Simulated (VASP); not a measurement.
Cd, 3 atoms in the cell. The structure is hexagonal, space group P6/mmm (No. 191). The conventional cell has a = 4.840 Å, b = 4.840 Å, c = 2.912 Å, α = 90.00°, β = 90.00°, γ = 120.00°. Cd (site symmetry 6/mmm) has 14 Cd at 2.91 to 3.15 Å within 3.8 Å. Cd (site symmetry -6m2) has 11 Cd at 2.79 to 3.15 Å within 3.7 Å. This isn't the form of Cd at room conditions, which is hcp.

```yaml
Program: VASP 6.6.1
Task: single point
Functional: r2SCAN
Potentials_or_basis: VASP PAW PBE potentials, release 64 (Cd)
Cutoff: 520 eV
k_mesh: 8 × 8 × 12
Occupations: fermi-dirac, width 0.1 eV
Spin: no spin polarisation
Dipole_correction: no
Further_INCAR_settings: ALGO = Normal; EDIFF = 1e-06; NBANDS = 25
```

Potentials or basis: VASP PAW PBE potentials, release 64 (Cd).

Launch:

```bash
$ cat potpaw_PBE.64/Cd/POTCAR > POTCAR
$ cp INCAR.step1 INCAR
$ mpirun -np 1 vasp_std > vasp.out
$ cp INCAR.step2 INCAR
$ mpirun -np 1 vasp_std > vasp.out
```

Hardware: 1 thread of Intel(R) Xeon(R) Platinum 8488C (Sapphire Rapids) (shared host).

Task: Estimate the wall time of this run.

Result: Wall time 2.7 min on 1 thread of Intel(R) Xeon(R) Platinum 8488C (Sapphire Rapids), with other jobs on the host, peak memory 0.22 GiB. Counts: k points 70.
